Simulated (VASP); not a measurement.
# Ag in VASP: single point with PBEsol

Aim: the single point of Ag with PBEsol.

All numbers are computed with VASP 6.6.1; they aren't measurements. Logs are shortened: lines on timing, memory, paths and dates and some standing lists are left out, and cuts for length are marked.

## 1. The cell of the first run

The cell holds a slab with vacuum, 10 atoms: a = 2.889 Å, b = 2.889 Å, c = 35.231 Å, α = 90.00°, β = 90.00°, γ = 60.00°.

## 2. Single point, PBEsol

Contents of INCAR:

```
PREC     = Accurate       # precision mode
ENCUT    = 400            # plane-wave cutoff, eV
EDIFF    = 1E-6           # SCF threshold, eV
ISMEAR   = 0              # smearing method
SIGMA    = 0.1            # smearing width, eV
LREAL    = F              # projectors in reciprocal space
LASPH    = T              # aspherical terms in the spheres
NELM     = 120            # most SCF steps
ALGO     = Normal         # electronic algorithm
ISIF     = 2              # what is computed and relaxed
LWAVE    = F              # write WAVECAR
LCHARG   = F              # write CHGCAR
LDIPOL   = T            
IDIPOL   = 3            
DIPOL    = 0.5 0.5 0.500
GGA      = PS             # functional
NBANDS   = 66             # bands
GGA_COMPAT= F            
NELMDL   = -8
```

Contents of KPOINTS:

```
Automatic mesh
0
Gamma
  16 16 1
```

Contents of POSCAR:

```
Ag
1.0
    2.8892382846      0.0000000015      0.0000000000
    1.4446191411      2.5021537528      0.0000000000
    0.0000000000      0.0000000000     35.2314790000
Ag
10
Direct
    1.0000000000      0.0000000000      0.2046140000
    0.3333333333      0.3333333333      0.2700040000
    0.6666666667      0.6666666667      0.3355670000
    1.0000000000      0.0000000000      0.4012710000
    0.3333333333      0.3333333333      0.4671600000
    0.6666666667      0.6666666667      0.5328400000
    0.0000000000      1.0000000000      0.5987290000
    0.3333333333      0.3333333333      0.6644330000
    0.6666666667      0.6666666667      0.7299960000
    0.0000000000      1.0000000000      0.7953860000
```

Potentials or basis: VASP PAW PBE potentials, release 64 (Ag).

Run with:

```console
> cat potpaw_PBE.64/Ag/POTCAR > POTCAR
> mpirun -np 1 vasp_std > vasp.out
```

OUTCAR:

```text
PREC = Accurate
   ENCUT = 400
   EDIFF = 1E-6
   ISMEAR = 0
   LREAL = F
   LASPH = T
   NELM = 120
   ISIF = 2
   GGA = PS
   NELMDL = -8

 ion  position               nearest neighbor table
   1  0.000  0.000  0.205-   2 2.84   2 2.84   2 2.84
   2  0.333  0.333  0.270-   1 2.84   1 2.84   1 2.84   3 2.85   3 2.85   3 2.85
   3  0.667  0.667  0.336-   2 2.85   2 2.85   2 2.85   4 2.85   4 2.85   4 2.85
   4  0.000  0.000  0.401-   3 2.85   3 2.85   3 2.85   5 2.86   5 2.86   5 2.86
   5  0.333  0.333  0.467-   6 2.85   6 2.85   6 2.85   4 2.86   4 2.86   4 2.86
   6  0.667  0.667  0.533-   5 2.85   5 2.85   5 2.85   7 2.86   7 2.86   7 2.86
   7  0.000  0.000  0.599-   8 2.85   8 2.85   8 2.85   6 2.86   6 2.86   6 2.86
   8  0.333  0.333  0.664-   9 2.85   9 2.85   9 2.85   7 2.85   7 2.85   7 2.85
   9  0.667  0.667  0.730-  10 2.84  10 2.84  10 2.84   8 2.85   8 2.85   8 2.85
  10  0.000  0.000  0.795-   9 2.84   9 2.84   9 2.84

  LATTYP: Found a hexagonal cell.
 ALAT       =     2.8892382846
 C/A-ratio  =    12.1940371575

  Lattice vectors:

 A1 = (  -1.4446191411,  -2.5021537528,   0.0000000000)
 A2 = (   2.8892382846,   0.0000000015,   0.0000000000)
 A3 = (   0.0000000000,   0.0000000000,  35.2314790000)

Analysis of symmetry for initial positions (statically):
=====================================================================
 Subroutine PRICEL returns:
 Original cell was already a primitive cell.

 Routine SETGRP: Setting up the symmetry group for a
 hexagonal supercell.

 Subroutine GETGRP returns: Found 12 space group operations
 (whereof 12 operations were pure point group operations)
 out of a pool of 24 trial point group operations.

The static configuration has the point symmetry D_3d.

Analysis of symmetry for dynamics (positions and initial velocities):
=====================================================================
 Subroutine PRICEL returns:
 Original cell was already a primitive cell.

 Routine SETGRP: Setting up the symmetry group for a
 hexagonal supercell.

 Subroutine GETGRP returns: Found 12 space group operations
 (whereof 12 operations were pure point group operations)
 out of a pool of 24 trial point group operations.

The dynamic configuration has the point symmetry D_3d.

 Subroutine INISYM returns: Found 12 space group operations
 (whereof 12 operations are pure point group operations),
 and found     1 'primitive' translations

[... 127 lines left out ...]
   IALGO  =     38    algorithm
   IMIX   =      4    mixing-type and parameters
     AMIX     =   0.40;   BMIX     =  1.00
     AMIX_MAG =   1.60;   BMIX_MAG =  1.00
  volume/ion in A,a.u.               =      25.47       171.88
  Fermi-wavevector in a.u.,A,eV,Ry     =   1.237456  2.338452 20.834554  1.531297
  Thomas-Fermi vector in A             =   2.372022
   LORBIT       =      0    0 simple, 1 ext, 2 COOP (PROOUT), +10 PAW based schemes
   GGA     = PS    functional components
   LHFCALC =     F    Hartree Fock is set to
   AEXX    =    0.0000 exact exchange contribution
   IVDW    =     0    specifies the selected vdW correction
   LEPSILON=     F    determine dielectric tensor
   LRPA    =     F    only Hartree local field effects (RPA)
 non-spin polarized calculation
 Gauss-broadening in eV      SIGMA  =   0.10
  energy-cutoff  :      400.00
  volume of cell :      254.70
 maximum number of plane-waves:      4669
   NGX =  9   NGY =  9   NGZ =115

 dipolmoment           0.000000      0.000000      0.000000 electrons x Angstroem

 number of electron     110.0000006 magnetization

 dipolmoment           0.000000      0.000000     -0.000000 electrons x Angstroem

 Free energy of the ion-electron system (eV)
  ---------------------------------------------------
  ext. energy  EPLUGINS =         0.00000000
  ---------------------------------------------------
  free energy    TOTEN  =       -32.19751690 eV

  energy without entropy =      -32.18498811  energy(sigma->0) =      -32.19125250

 E-fermi :   4.0919     XC(G=0):  -8.7031

 val. band max:        4.0828753275   @ k =   0.1875   0.0625   0.0000
 cond. band min:       4.1370927820   @ k =   0.3750   0.1875   0.0000
 fundamental gap:      0.0542174545
 Fermi energy:         4.0919257438

 k-point     1 :       0.0000    0.0000    0.0000
  band No.  band energies     occupation
      1      -3.8493      2.00000
      2      -3.6349      2.00000
      3      -3.2910      2.00000
      4      -2.8759      2.00000
      5      -2.4974      2.00000
      6      -2.4342      2.00000
[... 1645 lines left out ...]
     65      11.1249      0.00000
     66      11.5122      0.00000

 [... further k-points ...]

------------------------ aborting loop because EDIFF is reached ----------------------------------------

 vacuum level on the upper side and lower side of the slab       (xc-potential included)        -0.241        -0.241

  FORCE on cell =-STRESS in cart. coord.  units (eV):
  Direction    XX          YY          ZZ          XY          YZ          ZX
  --------------------------------------------------------------------------------------
  -------------------------------------------------------------------------------------
  Total       -2.7504400     -2.7504400     -0.5456198     -0.0000000     -0.0000000     -0.0000000
  in kB      -17.3015306    -17.3015306     -3.4321994     -0.0000000     -0.0000000     -0.0000000
  external PRESSURE =     -12.6784202 kB  Pullay stress =       0.0000000 kB

 VOLUME and BASIS-vectors are now :
 -----------------------------------------------------------------------------
  energy-cutoff  :      400.00
  volume of cell :      254.70
      direct lattice vectors                 reciprocal lattice vectors
     2.889238285  0.000000001  0.000000000     0.346111986 -0.199827848  0.000000000
     1.444619141  2.502153753  0.000000000    -0.000000000  0.399655696  0.000000000
     0.000000000  0.000000000 35.231479000     0.000000000  0.000000000  0.028383708

 POSITION                                       TOTAL-FORCE (eV/Angst)
 -----------------------------------------------------------------------------------
      0.00000      0.00000      7.20885         0.000000     -0.000000      0.004041
      1.44462      0.83405      9.51264        -0.000000     -0.000000      0.005342
      2.88924      1.66810     11.82252         0.000000      0.000000     -0.002775
      0.00000      0.00000     14.13737        -0.000000      0.000000     -0.008147
      1.44462      0.83405     16.45874        -0.000000      0.000000      0.000899
      2.88924      1.66810     18.77274        -0.000000     -0.000000     -0.000899
      0.00000      0.00000     21.09411        -0.000000     -0.000000      0.008147
      1.44462      0.83405     23.40896         0.000000      0.000000      0.002775
      2.88924      1.66810     25.71884         0.000000      0.000000     -0.005342
      0.00000      0.00000     28.02263        -0.000000      0.000000     -0.004041
 -----------------------------------------------------------------------------------
    total drift:                               -0.000000      0.000000     -0.000000

  FREE ENERGIE OF THE ION-ELECTRON SYSTEM (eV)
  ---------------------------------------------------
  free  energy   TOTEN  =       -32.1975168963 eV

  energy  without entropy=      -32.1849881083  energy(sigma->0) =      -32.19125250

 vacuum level on the upper side and lower side of the slab         8.405         8.405
```

Run time: 19 min. Hardware: 1 thread of Oxide Virtual Turin-like, shared host; peak memory 0.38 GiB.

Results:

| Quantity | Value |
| --- | --- |
| Free energy | -32.1975 eV |
| Largest force | 0.008 eV/Å |
| Band gap on the k mesh | zero (bands 55 and 56 overlap by 6.36 eV) |

Forces on the atoms (eV/Å):
```
Ag   0.000  0.000  0.004
Ag   0.000  0.000  0.005
Ag   0.000  0.000 -0.003
Ag   0.000  0.000 -0.008
Ag   0.000  0.000  0.001
Ag   0.000  0.000 -0.001
Ag   0.000  0.000  0.008
Ag   0.000  0.000  0.003
Ag   0.000  0.000 -0.005
Ag   0.000  0.000 -0.004
```

Caveat: the PAW data sets were made with another functional, which shifts forces and pressure a little.

The gap in the log of VASP goes by the Fermi energy; the results here count the filled bands.